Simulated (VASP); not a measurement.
# WSe2 in VASP: further runs

WSe2 is run at these levels: r2SCAN, PBE; tasks: single point.

Everything below comes from runs of VASP 6.6.1. Logs are shortened: lines on timing, memory, paths and dates and some standing lists are left out, and cuts for length are marked.

## Step 1: The cell of the first run

The cell holds a slab with vacuum, 3 atoms: a = 3.314 Å, b = 3.314 Å, c = 26.643 Å, α = 90.00°, β = 90.00°, γ = 120.00°.

## Step 2: Single point, r2SCAN

Contents of POSCAR:

```
WSe2
1.0
    3.3141128470      0.0000000000      0.0000000000
   -1.6570564230      2.8701059160      0.0000000000
    0.0000000000      0.0000000000     26.6425658450
Se W
2 1
Direct
    0.3333333333      0.6666666667      0.4376696122
    0.3333333333      0.6666666667      0.5623303878
    0.6666666667      0.3333333333      0.5000000000
```

Contents of INCAR.step1:

```
PREC = Accurate
ENCUT = 440
ISMEAR = 0
SIGMA = 0.02
LREAL = F
LASPH = T
NELM = 120
LDIPOL = T
IDIPOL = 3
DIPOL = 0.5 0.5 0.500
NBANDS = 20
GGA = PE
ALGO = Normal
EDIFF = 1E-5
LWAVE = T
LCHARG = F
GGA_COMPAT = F
NELMDL = -8
```

Contents of INCAR.step2:

```
PREC = Accurate
ENCUT = 440
EDIFF = 1E-6
ISMEAR = 0
SIGMA = 0.02
LREAL = F
LASPH = T
NELM = 120
ALGO = Normal
ISIF = 2
LWAVE = F
LCHARG = F
LDIPOL = T
IDIPOL = 3
DIPOL = 0.5 0.5 0.500
METAGGA = R2SCAN
LMIXTAU = T
NBANDS = 20
ISTART = 1
GGA_COMPAT = F
```

Contents of KPOINTS:

```
Automatic mesh
0
Gamma
  12 12 1
```

Potentials or basis: VASP PAW PBE potentials, release 64 (Se, W_sv).

Run with:

```
$ cat potpaw_PBE.64/Se/POTCAR potpaw_PBE.64/W_sv/POTCAR > POTCAR
$ cp INCAR.step1 INCAR
$ mpirun -np 1 vasp_std > vasp.out
$ cp INCAR.step2 INCAR
$ mpirun -np 1 vasp_std > vasp.out
```

OUTCAR:

```text
PREC = Accurate
   ENCUT = 440
   EDIFF = 1E-6
   ISMEAR = 0
   LREAL = F
   LASPH = T
   NELM = 120
   ISIF = 2
   METAGGA = R2SCAN
   ISTART = 1

 ion  position               nearest neighbor table
   1  0.333  0.667  0.438-   3 2.53   3 2.53   3 2.53
   2  0.333  0.667  0.562-   3 2.53   3 2.53   3 2.53
   3  0.667  0.333  0.500-   1 2.53   2 2.53   1 2.53   2 2.53   1 2.53   2 2.53

  LATTYP: Found a hexagonal cell.
 ALAT       =     3.3141128470
 C/A-ratio  =     8.0391245184

  Lattice vectors:

 A1 = (   3.3141128470,   0.0000000000,   0.0000000000)
 A2 = (  -1.6570564230,   2.8701059160,   0.0000000000)
 A3 = (   0.0000000000,   0.0000000000,  26.6425658450)

Analysis of symmetry for initial positions (statically):
=====================================================================
 Subroutine PRICEL returns:
 Original cell was already a primitive cell.

 Routine SETGRP: Setting up the symmetry group for a
 hexagonal supercell.

 Subroutine GETGRP returns: Found 12 space group operations
 (whereof 12 operations were pure point group operations)
 out of a pool of 24 trial point group operations.

The static configuration has the point symmetry D_3h.

Analysis of symmetry for dynamics (positions and initial velocities):
=====================================================================
 Subroutine PRICEL returns:
 Original cell was already a primitive cell.

 Routine SETGRP: Setting up the symmetry group for a
 hexagonal supercell.

 Subroutine GETGRP returns: Found 12 space group operations
 (whereof 12 operations were pure point group operations)
 out of a pool of 24 trial point group operations.

The dynamic configuration has the point symmetry D_3h.

 Subroutine INISYM returns: Found 12 space group operations
 (whereof 12 operations are pure point group operations),
 and found     1 'primitive' translations

----------------------------------------------------------------------------------------

                                     Primitive cell

  volume of cell :     253.4202

  direct lattice vectors                    reciprocal lattice vectors
     3.314112847  0.000000000  0.000000000     0.301739876  0.174209599  0.000000000
    -1.657056423  2.870105916  0.000000000     0.000000000  0.348419198  0.000000000
     0.000000000  0.000000000 26.642565845     0.000000000  0.000000000  0.037533922

  length of vectors
     3.314112847  3.314112846 26.642565845     0.348419197  0.348419198  0.037533922

  position of ions in fractional coordinates (direct lattice)
     0.333333333  0.666666667  0.437669612
     0.333333333  0.666666667  0.562330388
     0.666666667  0.333333333  0.500000000

  ion indices of the primitive-cell ions
   primitive index   ion index
                 1           1
                 2           2
                 3           3

----------------------------------------------------------------------------------------

 KPOINTS: Automatic mesh

Automatic generation of k-mesh.
 Grid dimensions read from file:
 generate k-points for:   12   12    1

 Generating k-lattice:

  Cartesian coordinates                     Fractional coordinates (reciprocal lattice)
     0.025144990  0.014517467  0.000000000     0.083333333  0.000000000  0.000000000
     0.000000000  0.029034933  0.000000000     0.000000000  0.083333333  0.000000000
     0.000000000  0.000000000  0.037533922     0.000000000  0.000000000  1.000000000

  Length of vectors
     0.029034933  0.029034933  0.037533922

  Shift w.r.t. Gamma in fractional coordinates (k-lattice)
     0.000000000  0.000000000  0.000000000

 Subroutine IBZKPT returns following result:
 ===========================================

 Found     19 irreducible k-points:

 Following reciprocal coordinates:
            Coordinates               Weight
  0.000000  0.000000  0.000000      1.000000
  0.083333  0.000000  0.000000      6.000000
  0.166667 -0.000000  0.000000      6.000000
  0.250000  0.000000  0.000000      6.000000
  0.333333  0.000000  0.000000      6.000000
  0.416667 -0.000000  0.000000      6.000000
[... 11 lines left out ...]
  0.333333  0.250000  0.000000     12.000000
  0.333333  0.333333  0.000000      2.000000
   k-points           NKPTS =     19   k-points in BZ     NKDIM =     19   number of bands    NBANDS=     20
   number of dos      NEDOS =    301   number of ions     NIONS =      3
   total plane-waves  NPLWV = 110592
   dimension x,y,z NGX =    24 NGY =   24 NGZ =  192
   dimension x,y,z NGXF=    48 NGYF=   48 NGZF=  384
   ions per type =               2   1
   NGX,Y,Z   is equivalent  to a cutoff of  12.04, 12.04, 11.98 a.u.
   NGXF,Y,Z  is equivalent  to a cutoff of  24.08, 24.08, 23.96 a.u.
 SYSTEM =  unknown system
   PREC   = accura    normal or accurate (medium, high low for compatibility)
   ISTART =      1    job   : 0-new  1-cont  2-samecut
   ICHARG =      0    charge: 1-file 2-atom 10-const
   ISPIN  =      1    spin polarized calculation?
   LNONCOLLINEAR =      F non collinear calculations
   LSORBIT =      F    spin-orbit coupling
   LASPH  =      T    aspherical Exc in radial PAW
   ENCUT  =  440.0 eV  32.34 Ry    5.69 a.u.   5.67  5.67 45.57*2*pi/ulx,y,z
   NELM   =    120;   NELMIN=  2; NELMDL=  0     # of ELM steps
   EDIFF  = 0.1E-05   stopping-criterion for ELM
   LREAL  =      F    real-space projection
   EDIFFG = 0.1E-04   stopping-criterion for IOM
   NSW    =      0    number of steps for IOM
   IBRION =     -1    ionic relax: 0-MD 1-quasi-New 2-CG
   NFREE  =      0    steps in history (QN), initial steepest desc. (CG)
   ISIF   =      2    stress and relaxation
   ISYM   =      2    0-nonsym 1-usesym 2-fastsym
   POTIM  = 0.5000    time-step for ionic-motion
   TEBEG  =    0.0;   TEEND  =   0.0 temperature during run
   PSTRESS=    0.0 pullay stress
   NELECT =      26.0000    total number of electrons
   NUPDOWN=      -1.0000    fix difference up-down
   EMIN   =  10.00;   EMAX   =-10.00  energy-range for DOS
   EFERMI =   0.00;   METHOD = LEGACY
   ISMEAR =     0;   SIGMA  =   0.02  broadening in eV -4-tet -1-fermi 0-gaus
   EFERMI_NEDOS =   21; number of points for ismear=-14 and -15
   IALGO  =     38    algorithm
   IMIX   =      4    mixing-type and parameters
     AMIX     =   0.40;   BMIX     =  1.00
     AMIX_MAG =   1.60;   BMIX_MAG =  1.00
  volume/ion in A,a.u.               =      84.47       570.05
  Fermi-wavevector in a.u.,A,eV,Ry     =   0.766394  1.448275  7.991518  0.587360
  Thomas-Fermi vector in A             =   1.866723
   LORBIT       =      0    0 simple, 1 ext, 2 COOP (PROOUT), +10 PAW based schemes
   METAGGA = R2SCAN    functional components
   LHFCALC =     F    Hartree Fock is set to
   AEXX    =    0.0000 exact exchange contribution
   IVDW    =     0    specifies the selected vdW correction
   LEPSILON=     F    determine dielectric tensor
   LRPA    =     F    only Hartree local field effects (RPA)
 non-spin polarized calculation
 Gauss-broadening in eV      SIGMA  =   0.02
  energy-cutoff  :      440.00
  volume of cell :      253.42
 maximum number of plane-waves:      5350
 NGX is ok and might be reduce to    24

 number of electron      25.9999999 magnetization

 dipolmoment           0.000000      0.000000      0.000000 electrons x Angstroem

 Free energy of the ion-electron system (eV)
  ---------------------------------------------------
  ext. energy  EPLUGINS =         0.00000000
  ---------------------------------------------------
  free energy    TOTEN  =       -81.75006301 eV

  energy without entropy =      -81.75006301  energy(sigma->0) =      -81.75006301

 E-fermi :  -2.4377     XC(G=0):  -3.0181

 val. band max:       -2.6672523423   @ k =   0.3333   0.3333   0.0000
 cond. band min:      -1.0248941437   @ k =   0.3333   0.3333   0.0000
 fundamental gap:      1.6423581986
 Fermi energy:        -2.4377028448

 k-point     1 :       0.0000    0.0000    0.0000
  band No.  band energies     occupation
      1     -78.6707      2.00000
      2     -42.2485      2.00000
      3     -42.1462      2.00000
      4     -42.1462      2.00000
      5     -18.0660      2.00000
      6     -16.6984      2.00000
[... 12 lines left out ...]
     19       2.6730      0.00000
     20       2.7768      0.00000

 k-point     2 :       0.0833    0.0000    0.0000
  band No.  band energies     occupation
      1     -78.6700      2.00000
      2     -42.2455      2.00000
      3     -42.1620      2.00000
      4     -42.1499      2.00000
      5     -17.9593      2.00000
      6     -16.6469      2.00000
[... 12 lines left out ...]
     19       2.8054      0.00000
     20       2.9622      0.00000

 k-point     3 :       0.1667   -0.0000    0.0000
  band No.  band energies     occupation
      1     -78.6680      2.00000
      2     -42.2371      2.00000
      3     -42.2048      2.00000
      4     -42.1600      2.00000
      5     -17.6537      2.00000
      6     -16.4997      2.00000
[... 12 lines left out ...]
     19       3.1901      0.00000
     20       3.3922      0.00000

 k-point     4 :       0.2500    0.0000    0.0000
  band No.  band energies     occupation
      1     -78.6653      2.00000
      2     -42.2628      2.00000
      3     -42.2257      2.00000
      4     -42.1737      2.00000
      5     -17.1954      2.00000
      6     -16.2815      2.00000
[... 314 lines left out ...]
 k-point    18 :       0.3333    0.2500    0.0000
  band No.  band energies     occupation
      1     -78.6590      2.00000
      2     -42.3373      2.00000
      3     -42.2675      2.00000
      4     -42.1985      2.00000
      5     -15.8351      2.00000
      6     -15.6394      2.00000
[... 12 lines left out ...]
     19       4.8250      0.00000
     20       6.3936      0.00000

 k-point    19 :       0.3333    0.3333    0.0000
  band No.  band energies     occupation
      1     -78.6586      2.00000
      2     -42.3195      2.00000
      3     -42.2949      2.00000
      4     -42.1969      2.00000
      5     -15.7466      2.00000
      6     -15.5940      2.00000
[... 12 lines left out ...]
     19       4.0986      0.00000
     20       6.6727      0.00000

------------------------ aborting loop because EDIFF is reached ----------------------------------------

 vacuum level on the upper side and lower side of the slab       (xc-potential included)         0.056         0.056

  FORCE on cell =-STRESS in cart. coord.  units (eV):
  Direction    XX          YY          ZZ          XY          YZ          ZX
  --------------------------------------------------------------------------------------
  -------------------------------------------------------------------------------------
  Total        0.1217444      0.1217444      0.1503548      0.0000000      0.0000000     -0.0000000
  in kB        0.7696942      0.7696942      0.9505753      0.0000000      0.0000000     -0.0000000
  external PRESSURE =       0.8299879 kB  Pullay stress =       0.0000000 kB

 VOLUME and BASIS-vectors are now :
 -----------------------------------------------------------------------------
  energy-cutoff  :      440.00
  volume of cell :      253.42
      direct lattice vectors                 reciprocal lattice vectors
     3.314112847  0.000000000  0.000000000     0.301739876  0.174209599  0.000000000
    -1.657056423  2.870105916  0.000000000     0.000000000  0.348419198  0.000000000
     0.000000000  0.000000000 26.642565845     0.000000000  0.000000000  0.037533922

 POSITION                                       TOTAL-FORCE (eV/Angst)
 -----------------------------------------------------------------------------------
      0.00000      1.91340     11.66064         0.000000      0.000000     -0.051787
      0.00000      1.91340     14.98192        -0.000000      0.000000      0.051787
      1.65706      0.95670     13.32128         0.000000     -0.000000      0.000000
 -----------------------------------------------------------------------------------
    total drift:                                0.000000     -0.000000      0.000000

  FREE ENERGIE OF THE ION-ELECTRON SYSTEM (eV)
  ---------------------------------------------------
  free  energy   TOTEN  =       -81.7500630064 eV

  energy  without entropy=      -81.7500630064  energy(sigma->0) =      -81.75006301

 vacuum level on the upper side and lower side of the slab         2.725         2.725
```

It took 7.2 min on 1 thread of Intel Xeon 8481C, shared host; peak memory 0.4 GiB.

Results:

| Item | Value |
| --- | --- |
| Free energy | -81.7501 eV |
| Largest force | 0.052 eV/Å |
| Band gap on the k mesh | 1.64 eV |

Forces on the atoms (eV/Å):
```
Se   0.000  0.000 -0.052
Se   0.000  0.000  0.052
W    0.000  0.000  0.000
```

Levels at points of the mesh, in eV from the valence-band top:
```
           k point  band 11  band 12  band 13  band 14  band 15  band 16
(0.00, 0.00, 0.00)    -1.38    -1.38    -0.26     3.09     3.09     3.27
(0.50, 0.00, 0.00)    -2.23    -1.10    -1.03     2.50     2.90     4.07
```

Caveat: the PAW data sets were made with another functional, which shifts forces and pressure a little; spin-orbit coupling is left out, which moves the levels of the heavy elements.

## Step 3: Single point, PBE

This run uses another cell than the first one.

Contents of INCAR:

```
  ALGO = Normal
  DIPOL = 0.5 0.5 0.500
  EDIFF = 1E-6
  ENCUT = 400
  GGA = PE
  GGA_COMPAT = F
  IDIPOL = 3
  ISIF = 2
  ISMEAR = 0
  LASPH = T
  LCHARG = F
  LDIPOL = T
  LREAL = F
  LWAVE = F
  NBANDS = 20
  NELM = 120
  NELMDL = -8
  PREC = Accurate
  SIGMA = 0.02
```

Contents of KPOINTS:

```
k-points
0
Gamma
  12 12 1
```

Contents of POSCAR:

```
WSe2
1.0
    3.3201999820      0.0000000000      0.0000000000
   -1.6600999910      2.8753775300      0.0000000000
    0.0000000000      0.0000000000     19.3564532180
Se W
2 1
Direct
    0.3333333333      0.6666666667      0.4132988575
    0.3333333333      0.6666666667      0.5867011425
    0.6666666667      0.3333333333      0.5000000000
```

Potentials or basis: VASP PAW PBE potentials, release 64 (Se, W_sv).

Run with:

```
$ cat potpaw_PBE.64/Se/POTCAR potpaw_PBE.64/W_sv/POTCAR > POTCAR
$ mpirun -np 1 vasp_std > vasp.out
```

It took 66 s on 1 thread of Intel Xeon 8481C, shared host; peak memory 0.26 GiB.

The run converged. Its results:

| Property | Result |
| --- | --- |
| Free energy | -21.6228 eV |
| Largest force | 0.046 eV/Å |
| Band gap on the k mesh | 1.55 eV |

Forces on the atoms (eV/Å):
```
Se   0.000  0.000 -0.046
Se   0.000  0.000  0.046
W    0.000  0.000  0.000
```

Levels at points of the mesh, in eV from the valence-band top:
| k point | band 11 | band 12 | band 13 | band 14 | band 15 | band 16 |
| --- | --- | --- | --- | --- | --- | --- |
| (0.00, 0.00, 0.00) | -1.23 | -1.23 | -0.32 | 2.90 | 2.90 | 3.07 |
| (0.50, 0.00, 0.00) | -2.12 | -0.98 | -0.95 | 2.35 | 2.72 | 3.68 |

Caveat: spin-orbit coupling is left out, which moves the levels of the heavy elements.

## Step 4: Single point, PBE

This run uses another cell than the first one.

Contents of INCAR:

```
SYSTEM = WSe2
ALGO = Normal
DIPOL = 0.5 0.5 0.500
EDIFF = 1E-6
ENCUT = 400
GGA = PE
GGA_COMPAT = .FALSE.
IDIPOL = 3
ISIF = 2
ISMEAR = 0
LASPH = .TRUE.
LCHARG = .FALSE.
LDIPOL = .TRUE.
LREAL = .FALSE.
LWAVE = .FALSE.
NBANDS = 20
NELM = 120
NELMDL = -8
PREC = Accurate
SIGMA = 0.02
```

Contents of KPOINTS:

```
k-points
0
G
  12 12 1
  0 0 0
```

Contents of POSCAR:

```
WSe2
1.0
    3.2854554290      0.0000000000      0.0000000000
   -1.6427277150      2.8452878650      0.0000000000
    0.0000000000      0.0000000000     26.7386021660
Se W
2 1
Direct
    0.3333333333      0.6666666667      0.4369955643
    0.3333333333      0.6666666667      0.5630044357
    0.6666666667      0.3333333333      0.5000000000
```

Run with:

```
$ cat potpaw_PBE.64/Se/POTCAR potpaw_PBE.64/W_sv/POTCAR > POTCAR
$ mpirun -np 1 vasp_std > vasp.out
```

It took 2.4 min on 1 thread of Intel Xeon 8481C, shared host; peak memory 0.33 GiB.

The run converged. Its results:

```yaml
Free_energy: -21.6109 eV
Largest_force: 0.161 eV/Å
Band_gap_on_the_k_mesh: 1.65 eV (least direct gap 1.67 eV)
```

Forces on the atoms (eV/Å):
```
Se   0.000  0.000 -0.161
Se   0.000  0.000  0.161
W    0.000  0.000  0.000
```

Levels at points of the mesh, in eV from the valence-band top:
```
           k point  band 9  band 10  band 11  band 12  band 13  band 14  band 15  band 16  band 17  band 18
(0.00, 0.00, 0.00)   -2.30    -2.26    -1.17    -1.17    -0.42     2.99     2.99     3.15     3.15     4.27
(0.50, 0.00, 0.00)   -4.20    -2.96    -2.20    -1.02    -0.87     2.48     2.80     3.71     4.42     4.42
```

Caveat: spin-orbit coupling is left out, which moves the levels of the heavy elements.

## Step 5: Overview

```tsv
level	cell	cutoff (eV)	gap on the mesh (eV)	largest force (eV/Å)
r2SCAN	a = 3.314, b = 3.314, c = 26.643 Å, angles 90.0, 90.0, 120.0°, 3 atoms, atomic positions A	440	1.64	0.05
PBE	a = 3.320, b = 3.320, c = 19.356 Å, angles 90.0, 90.0, 120.0°, 3 atoms, atomic positions B	400	1.55	0.05
PBE	a = 3.285, b = 3.285, c = 26.739 Å, angles 90.0, 90.0, 120.0°, 3 atoms, atomic positions C	400	1.65	0.16
```

Alike in all rows: task single point; potentials or basis VASP PAW PBE potentials, release 64 (Se, W_sv); no spin polarisation; k mesh 12 × 12 × 1; smearing gaussian 0.02 eV.

Caveats: spin-orbit coupling is left out, which moves the levels of the heavy elements; the PAW data sets were made with another functional, which shifts forces and pressure a little (at least some runs).

Absolute energies hang on the potentials; compare differences alone.
